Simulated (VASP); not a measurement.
Here is a VASP 6.6.1 calculation.

INCAR

```
PREC     = Accurate       # precision mode
ENCUT    = 520            # plane-wave cutoff, eV
EDIFF    = 1E-6           # SCF threshold, eV
ISMEAR   = 0              # smearing method
SIGMA    = 0.05           # smearing width, eV
LREAL    = F              # projectors in reciprocal space
LASPH    = T              # aspherical terms in the spheres
NELM     = 150            # most SCF steps
ALGO     = Normal         # electronic algorithm
ISIF     = 2              # what is computed and relaxed
LWAVE    = F              # write WAVECAR
LCHARG   = F              # write CHGCAR
ISPIN    = 2              # spin polarisation
MAGMOM   = 7 7 0 0        # initial moments
LORBIT   = 11             # projections on sites
LMAXMIX  = 6              # l up to which the mixer works
LDAU     = T              # DFT+U
LDAUTYPE = 2            
LDAUL    = 3 -1           # shell
LDAUU    = 4 0            # U, eV
LDAUJ    = 0 0          
LDAUPRINT= 1            
GGA      = PE             # functional
NBANDS   = 36             # bands
```

File KPOINTS:

```
regular mesh
0
Gamma
  4 4 4
```

Contents of POSCAR:

```
CmTe
1.0
    4.9645492008      0.0000000000      0.0000000000
   -2.4822746005      4.2994257262      0.0000000000
    0.0000000000      0.0000000000      8.1307853563
Cm Te
2 2
Direct
    0.6666666667      0.3333333333      0.0000000000
    0.3333333333      0.6666666667      0.5000000000
    0.6666666667      0.3333333333      0.6252000000
    0.3333333333      0.6666666667      0.1252000000
```

Potentials or basis: VASP PAW PBE potentials, release 64 (Cm, Te).

Command:

```bash
$ cat potpaw_PBE.64/Cm/POTCAR potpaw_PBE.64/Te/POTCAR > POTCAR
$ mpirun -np 1 vasp_std > vasp.out
```

Task: Estimate the largest force.

Result: 0.201 eV/Å.

Task: Estimate the site moments.

Result: Cm +7.26; Te -0.07 μB.

Task: What does it give for the pressure?

Result: 0.6 GPa.

Task: What does it give for the net moment?

Result: 15.97 μB per cell.

Eigenvalues of the final occupation matrices:
| site | spin | trace | eigenvalues |
| --- | --- | --- | --- |
| site 1 f | 1 | 6.94 | 0.99 0.99 0.99 0.99 0.99 0.99 0.99 |
| site 1 f | 2 | 0.04 | 0.00 0.00 0.00 0.00 0.00 0.00 0.01 |
| site 2 f | 1 | 6.94 | 0.99 0.99 0.99 0.99 0.99 0.99 0.99 |
| site 2 f | 2 | 0.04 | 0.00 0.00 0.00 0.00 0.00 0.00 0.01 |

Caveat: the k points lie up to 0.37 Å⁻¹ apart, too coarse for converged energies and pressures of a metal; the magnetic or orbital state may not be the lowest; spin-orbit coupling is left out, which moves the levels of the heavy elements; the U is typed as a test and isn't derived for this compound.

Cost: the PBE+U single point behind this (4 atoms in its input) took 5.9 min of wall time on one MPI rank of Intel Xeon Platinum 8375C (Ice Lake). The host was shared, so the time is rough.
